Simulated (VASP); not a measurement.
# SrSi: single point with PBEsol

The system is SrSi.

```xyz
2
Lattice="0.0000 2.7997 2.7997 2.7997 0.0000 2.7997 2.7997 2.7997 0.0000" Properties=species:S:1:pos:R:3 pbc="T T T"
Sr    2.7997    2.7997    2.7997
Si    0.0000    0.0000    0.0000
```

- Program: VASP 6.6.1
- Task: single point
- Functional: PBEsol
- Potentials or basis: VASP PAW PBE potentials, release 64 (Sr_sv, Si)
- Cutoff: 400 eV
- k mesh: 10 × 10 × 10
- Occupations: fermi-dirac, width 0.1 eV
- Spin: no spin polarisation
- Dipole correction: no
- k mesh for the DOS: 15 × 15 × 15
- Occupations for the DOS: tetrahedron
- Further INCAR settings: ALGO = Normal; EDIFF = 1e-06

```
Valence electrons inside the program's atomic spheres : Sr 8.30; Si 1.72
```

Levels at points of the mesh, in eV from the Fermi level:
| k point | band 5 | band 6 | band 7 | band 8 | band 9 | band 10 |
| --- | --- | --- | --- | --- | --- | --- |
| (0.00, 0.00, 0.00) | -8.11 | 2.60 | 2.60 | 2.60 | 2.85 | 2.85 |

It took 47 s on 1 thread of AMD EPYC (Zen 3) (shared host), peak memory 0.15 GiB.
